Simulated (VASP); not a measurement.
CaMg3O4, 8 atoms in the cell. It takes space group Pm-3m (No. 221, cubic). The conventional cell has a = 4.399 Å, b = 4.399 Å, c = 4.399 Å, α = 90.00°, β = 90.00°, γ = 90.00°. Within 2.9 Å of Ca (site symmetry m-3m) lie 6 O at 2.20 Å. Mg (site symmetry 4/mmm) has 6 O at 2.20 Å within 2.9 Å. Within 2.9 Å of O (site symmetry 4/mmm) lie 2 Ca at 2.20 Å and 4 Mg at 2.20 Å. O (site symmetry m-3m) has 6 Mg at 2.20 Å within 2.9 Å. 

| Property | Result |
| --- | --- |
| Program | VASP 6.6.1 |
| Task | single point |
| Functional | PBEsol |
| Potentials or basis | VASP PAW PBE potentials, release 64 (Ca_sv, Mg, O) |
| Cutoff | 600 eV |
| k mesh | 6 × 6 × 6 |
| Occupations | methfessel-paxton, width 0.02 eV |
| Spin | no spin polarisation |
| Dipole correction | no |
| Further INCAR settings | ALGO = Normal; EDIFF = 1e-06; NBANDS = 30 |

Potentials or basis: VASP PAW PBE potentials, release 64 (Ca_sv, Mg, O).

Command:

```console
$ cat potpaw_PBE.64/Ca_sv/POTCAR potpaw_PBE.64/Mg/POTCAR potpaw_PBE.64/O/POTCAR > POTCAR
$ mpirun -np 1 vasp_std > vasp.out
```

Hardware: 1 thread of Intel Xeon 8481C, on a shared host.

Task: Estimate the wall time of this run.

Result: Wall time 92 s on 1 thread of Intel Xeon 8481C, with other jobs on the host, peak memory 0.23 GiB. Counts: scf iterations 15, k points 20.
